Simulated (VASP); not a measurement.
# Si7Ge (P-43m) in VASP: a series of runs

Si7Ge is run at these levels: r2SCAN; tasks: single point.

All numbers are computed with VASP 6.6.1; they aren't measurements. Logs are shortened: lines on timing, memory, paths and dates and some standing lists are left out, and cuts for length are marked.

## Step 1: The cell of the first run

Symmetry: P-43m, No. 215, cubic system. Conventional cell: a = 5.468 Å, b = 5.468 Å, c = 5.468 Å, α = 90.00°, β = 90.00°, γ = 90.00°. Within 3.1 Å of Si (site symmetry 3m) lie 3 Si at 2.36 Å and 1 Ge at 2.39 Å. Si (site symmetry -42m) has 4 Si at 2.36 Å within 3.1 Å. Within 3.2 Å of Ge (site symmetry -43m) lie 4 Si at 2.39 Å.

## Step 2: Single point, r2SCAN

POSCAR reads:

```
Si7Ge
1.0
    5.4684062974      0.0000000000      0.0000000000
    0.0000000000      5.4684062974      0.0000000000
    0.0000000000      0.0000000000      5.4684062974
Si Ge
7 1
Direct
    0.2524916687      0.2524916687      0.2524916687
    0.0000000000      0.5000000000      0.5000000000
    0.5000000000      0.5000000000      0.0000000000
    0.5000000000      0.0000000000      0.5000000000
    0.7475083313      0.2524916687      0.7475083313
    0.7475083313      0.7475083313      0.2524916687
    0.2524916687      0.7475083313      0.7475083313
    0.0000000000      0.0000000000      0.0000000000
```

INCAR.step1 reads:

```
SYSTEM = Si7Ge
ALGO = Normal ; EDIFF = 1E-4
ENCUT = 520 ; GGA = PE
ISMEAR = 0 ; LASPH = .TRUE.
LCHARG = .FALSE. ; LREAL = .FALSE.
LWAVE = .TRUE. ; NBANDS = 31
NELM = 80 ; PREC = Accurate
SIGMA = 0.01
```

INCAR.step2 reads:

```
SYSTEM = Si7Ge
ALGO = Normal ; EDIFF = 1E-7
ENCUT = 520 ; ISIF = 2
ISMEAR = 0 ; ISTART = 1
LASPH = .TRUE. ; LCHARG = .TRUE.
LELF = .TRUE. ; LMIXTAU = .TRUE.
LREAL = .FALSE. ; LVHAR = .TRUE.
LWAVE = .FALSE. ; METAGGA = R2SCAN
NBANDS = 31 ; NELM = 80
PREC = Accurate ; SIGMA = 0.01
```

KPOINTS reads:

```
k-points
0
G
  4 4 4
  0 0 0
```

Potentials or basis: VASP PAW PBE potentials, release 64 (Si, Ge_d).

Command:

```console
> cat potpaw_PBE.64/Si/POTCAR potpaw_PBE.64/Ge_d/POTCAR > POTCAR
> cp INCAR.step1 INCAR
> mpirun -np 1 vasp_std > vasp.out
> cp INCAR.step2 INCAR
> mpirun -np 1 vasp_std > vasp.out
```

OUTCAR:

```text
SYSTEM = Si7Ge
   EDIFF = 1E-7
   ENCUT = 520
   ISIF = 2
   ISMEAR = 0
   ISTART = 1
   LASPH = .TRUE.
   LREAL = .FALSE.
   METAGGA = R2SCAN
   NELM = 80
   PREC = Accurate

 ion  position               nearest neighbor table
   1  0.252  0.252  0.252-   2 2.36   3 2.36   4 2.36   8 2.39
   2  0.000  0.500  0.500-   1 2.36   5 2.36   6 2.36   7 2.36
   3  0.500  0.500  0.000-   1 2.36   5 2.36   6 2.36   7 2.36
   4  0.500  0.000  0.500-   1 2.36   5 2.36   6 2.36   7 2.36
   5  0.748  0.252  0.748-   2 2.36   3 2.36   4 2.36   8 2.39
   6  0.748  0.748  0.252-   2 2.36   3 2.36   4 2.36   8 2.39
   7  0.252  0.748  0.748-   2 2.36   3 2.36   4 2.36   8 2.39
   8  0.000  0.000  0.000-   1 2.39   5 2.39   6 2.39   7 2.39

  LATTYP: Found a simple cubic cell.
 ALAT       =     5.4684062974

  Lattice vectors:

 A1 = (   5.4684062974,   0.0000000000,   0.0000000000)
 A2 = (   0.0000000000,   5.4684062974,   0.0000000000)
 A3 = (   0.0000000000,   0.0000000000,   5.4684062974)

Analysis of symmetry for initial positions (statically):
=====================================================================
 Subroutine PRICEL returns:
 Original cell was already a primitive cell.

 Routine SETGRP: Setting up the symmetry group for a
 simple cubic supercell.

 Subroutine GETGRP returns: Found 24 space group operations
 (whereof 24 operations were pure point group operations)
 out of a pool of 48 trial point group operations.

The static configuration has the point symmetry T_d .

Analysis of symmetry for dynamics (positions and initial velocities):
=====================================================================
 Subroutine PRICEL returns:
 Original cell was already a primitive cell.

 Routine SETGRP: Setting up the symmetry group for a
 simple cubic supercell.

 Subroutine GETGRP returns: Found 24 space group operations
 (whereof 24 operations were pure point group operations)
 out of a pool of 48 trial point group operations.

The dynamic configuration has the point symmetry T_d .

 Subroutine INISYM returns: Found 24 space group operations
 (whereof 24 operations are pure point group operations),
 and found     1 'primitive' translations

----------------------------------------------------------------------------------------

                                     Primitive cell

  volume of cell :     163.5243

  direct lattice vectors                    reciprocal lattice vectors
     5.468406297  0.000000000  0.000000000     0.182868636  0.000000000  0.000000000
     0.000000000  5.468406297  0.000000000     0.000000000  0.182868636  0.000000000
     0.000000000  0.000000000  5.468406297     0.000000000  0.000000000  0.182868636

  length of vectors
     5.468406297  5.468406297  5.468406297     0.182868636  0.182868636  0.182868636

  position of ions in fractional coordinates (direct lattice)
     0.252491669  0.252491669  0.252491669
     0.000000000  0.500000000  0.500000000
     0.500000000  0.500000000  0.000000000
     0.500000000  0.000000000  0.500000000
     0.747508331  0.252491669  0.747508331
     0.747508331  0.747508331  0.252491669
     0.252491669  0.747508331  0.747508331
     0.000000000  0.000000000  0.000000000

  ion indices of the primitive-cell ions
   primitive index   ion index
                 1           1
                 2           2
                 3           3
                 4           4
                 5           5
                 6           6
                 7           7
                 8           8

----------------------------------------------------------------------------------------

 KPOINTS: k-points

Automatic generation of k-mesh.
 Grid dimensions read from file:
 generate k-points for:    4    4    4

 Generating k-lattice:

  Cartesian coordinates                     Fractional coordinates (reciprocal lattice)
     0.045717159  0.000000000  0.000000000     0.250000000  0.000000000  0.000000000
     0.000000000  0.045717159  0.000000000     0.000000000  0.250000000  0.000000000
     0.000000000  0.000000000  0.045717159     0.000000000  0.000000000  0.250000000

  Length of vectors
     0.045717159  0.045717159  0.045717159

  Shift w.r.t. Gamma in fractional coordinates (k-lattice)
     0.000000000  0.000000000  0.000000000

 Subroutine IBZKPT returns following result:
 ===========================================

 Found     10 irreducible k-points:

 Following reciprocal coordinates:
            Coordinates               Weight
  0.000000  0.000000  0.000000      1.000000
  0.250000  0.000000  0.000000      6.000000
  0.500000  0.000000  0.000000      3.000000
  0.250000  0.250000  0.000000     12.000000
  0.500000  0.250000  0.000000     12.000000
  0.500000  0.500000  0.000000      3.000000
  0.250000  0.250000  0.250000      8.000000
  0.500000  0.250000  0.250000     12.000000
  0.500000  0.500000  0.250000      6.000000
  0.500000  0.500000  0.500000      1.000000
   k-points           NKPTS =     10   k-points in BZ     NKDIM =     10   number of bands    NBANDS=     31
   number of dos      NEDOS =    301   number of ions     NIONS =      8
   total plane-waves  NPLWV =  74088
   dimension x,y,z NGX =    42 NGY =   42 NGZ =   42
   dimension x,y,z NGXF=    84 NGYF=   84 NGZF=   84
   ions per type =               7   1
   NGX,Y,Z   is equivalent  to a cutoff of  12.77, 12.77, 12.77 a.u.
   NGXF,Y,Z  is equivalent  to a cutoff of  25.54, 25.54, 25.54 a.u.
 SYSTEM =  Si7Ge
   PREC   = accura    normal or accurate (medium, high low for compatibility)
   ISTART =      1    job   : 0-new  1-cont  2-samecut
   ICHARG =      0    charge: 1-file 2-atom 10-const
   ISPIN  =      1    spin polarized calculation?
   LNONCOLLINEAR =      F non collinear calculations
   LSORBIT =      F    spin-orbit coupling
   LASPH  =      T    aspherical Exc in radial PAW
   ENCUT  =  520.0 eV  38.22 Ry    6.18 a.u.  10.17 10.17 10.17*2*pi/ulx,y,z
   NELM   =     80;   NELMIN=  2; NELMDL=  0     # of ELM steps
   EDIFF  = 0.1E-06   stopping-criterion for ELM
   LREAL  =      F    real-space projection
   EDIFFG = 0.1E-05   stopping-criterion for IOM
   NSW    =      0    number of steps for IOM
   IBRION =     -1    ionic relax: 0-MD 1-quasi-New 2-CG
   NFREE  =      0    steps in history (QN), initial steepest desc. (CG)
   ISIF   =      2    stress and relaxation
   ISYM   =      2    0-nonsym 1-usesym 2-fastsym
   POTIM  = 0.5000    time-step for ionic-motion
   TEBEG  =    0.0;   TEEND  =   0.0 temperature during run
   PSTRESS=    0.0 pullay stress
   NELECT =      42.0000    total number of electrons
   NUPDOWN=      -1.0000    fix difference up-down
   EMIN   =  10.00;   EMAX   =-10.00  energy-range for DOS
   EFERMI =   0.00;   METHOD = LEGACY
   ISMEAR =     0;   SIGMA  =   0.01  broadening in eV -4-tet -1-fermi 0-gaus
   EFERMI_NEDOS =   21; number of points for ismear=-14 and -15
   IALGO  =     38    algorithm
   IMIX   =      4    mixing-type and parameters
     AMIX     =   0.40;   BMIX     =  1.00
     AMIX_MAG =   1.60;   BMIX_MAG =  1.00
  volume/ion in A,a.u.               =      20.44       137.94
  Fermi-wavevector in a.u.,A,eV,Ry     =   1.040632  1.966509 14.733951  1.082915
  Thomas-Fermi vector in A             =   2.175216
   LORBIT       =      0    0 simple, 1 ext, 2 COOP (PROOUT), +10 PAW based schemes
   METAGGA = R2SCAN    functional components
   LHFCALC =     F    Hartree Fock is set to
   AEXX    =    0.0000 exact exchange contribution
   IVDW    =     0    specifies the selected vdW correction
   LEPSILON=     F    determine dielectric tensor
   LRPA    =     F    only Hartree local field effects (RPA)
 non-spin polarized calculation
 Gauss-broadening in eV      SIGMA  =   0.01
  energy-cutoff  :      520.00
  volume of cell :      163.52
 maximum number of plane-waves:      4436
 NGX is ok and might be reduce to    42

 number of electron      42.0000023 magnetization

 Free energy of the ion-electron system (eV)
  ---------------------------------------------------
  ext. energy  EPLUGINS =         0.00000000
  ---------------------------------------------------
  free energy    TOTEN  =       -75.24292584 eV

  energy without entropy =      -75.24292584  energy(sigma->0) =      -75.24292584

 E-fermi :   5.6104     XC(G=0):  -9.9717

 val. band max:        5.5570836961   @ k =   0.0000   0.0000   0.0000
 cond. band min:       6.1532456694   @ k =   0.0000   0.0000   0.0000
 fundamental gap:      0.5961619732
 Fermi energy:         5.6103560507

 k-point     1 :       0.0000    0.0000    0.0000
  band No.  band energies     occupation
      1     -19.2344      2.00000
      2     -19.2344      2.00000
      3     -19.2344      2.00000
      4     -19.2039      2.00000
      5     -19.2039      2.00000
      6      -7.0443      2.00000
[... 23 lines left out ...]
     30       8.3181      0.00000
     31       9.0221      0.00000

 k-point     2 :       0.2500    0.0000    0.0000
  band No.  band energies     occupation
      1     -19.2344      2.00000
      2     -19.2344      2.00000
      3     -19.2344      2.00000
      4     -19.2039      2.00000
      5     -19.2039      2.00000
      6      -6.7628      2.00000
[... 23 lines left out ...]
     30       9.5327      0.00000
     31      10.1413      0.00000

 k-point     3 :       0.5000    0.0000    0.0000
  band No.  band energies     occupation
      1     -19.2344      2.00000
      2     -19.2344      2.00000
      3     -19.2344      2.00000
      4     -19.2039      2.00000
      5     -19.2038      2.00000
      6      -6.0158      2.00000
[... 227 lines left out ...]
     30       9.6967      0.00000
     31       9.7895      0.00000

 k-point    10 :       0.5000    0.5000    0.5000
  band No.  band energies     occupation
      1     -19.2345      2.00000
      2     -19.2345      2.00000
      3     -19.2345      2.00000
      4     -19.2037      2.00000
      5     -19.2037      2.00000
      6      -4.9640      2.00000
[... 23 lines left out ...]
     30       9.2081      0.00000
     31       9.2081      0.00000

------------------------ aborting loop because EDIFF is reached ----------------------------------------

  FORCE on cell =-STRESS in cart. coord.  units (eV):
  Direction    XX          YY          ZZ          XY          YZ          ZX
  --------------------------------------------------------------------------------------
  -------------------------------------------------------------------------------------
  Total       -0.1735119     -0.1735119     -0.1735119     -0.0000000      0.0000000     -0.0000000
  in kB       -1.7000339     -1.7000339     -1.7000339     -0.0000000      0.0000000     -0.0000000
  external PRESSURE =      -1.7000339 kB  Pullay stress =       0.0000000 kB

 VOLUME and BASIS-vectors are now :
 -----------------------------------------------------------------------------
  energy-cutoff  :      520.00
  volume of cell :      163.52
      direct lattice vectors                 reciprocal lattice vectors
     5.468406297  0.000000000  0.000000000     0.182868636  0.000000000  0.000000000
     0.000000000  5.468406297  0.000000000     0.000000000  0.182868636  0.000000000
     0.000000000  0.000000000  5.468406297     0.000000000  0.000000000  0.182868636

 POSITION                                       TOTAL-FORCE (eV/Angst)
 -----------------------------------------------------------------------------------
      1.38073      1.38073      1.38073         0.004850      0.004850      0.004850
      0.00000      2.73420      2.73420         0.000000     -0.000000     -0.000000
      2.73420      2.73420      0.00000         0.000000     -0.000000     -0.000000
      2.73420      0.00000      2.73420         0.000000      0.000000     -0.000000
      4.08768      1.38073      4.08768        -0.004850      0.004850     -0.004850
      4.08768      4.08768      1.38073        -0.004850     -0.004850      0.004850
      1.38073      4.08768      4.08768         0.004850     -0.004850     -0.004850
      0.00000      0.00000      0.00000         0.000000      0.000000      0.000000
 -----------------------------------------------------------------------------------
    total drift:                               -0.000000     -0.000000      0.000000

  FREE ENERGIE OF THE ION-ELECTRON SYSTEM (eV)
  ---------------------------------------------------
  free  energy   TOTEN  =       -75.2429258368 eV

  energy  without entropy=      -75.2429258368  energy(sigma->0) =      -75.24292584
```

It took 1.9 min on 1 thread of AMD EPYC 9R45 (Zen 5), shared host; peak memory 0.26 GiB.

What came out:

```
Free energy            : -75.2429 eV
Pressure               : -0.2 GPa
Largest force          : 0.008 eV/Å
Band gap on the k mesh : 0.60 eV
```

Forces on the atoms (eV/Å):
```
Si   0.005  0.005  0.005
Si   0.000  0.000  0.000
Si   0.000  0.000  0.000
Si   0.000  0.000  0.000
Si  -0.005  0.005 -0.005
Si  -0.005 -0.005  0.005
Si   0.005 -0.005 -0.005
Ge   0.000  0.000  0.000
```

Caveat: the PAW data sets were made with another functional, which shifts forces and pressure a little. A k mesh can miss the band edges.

(Part 1 of 2 ends here.)
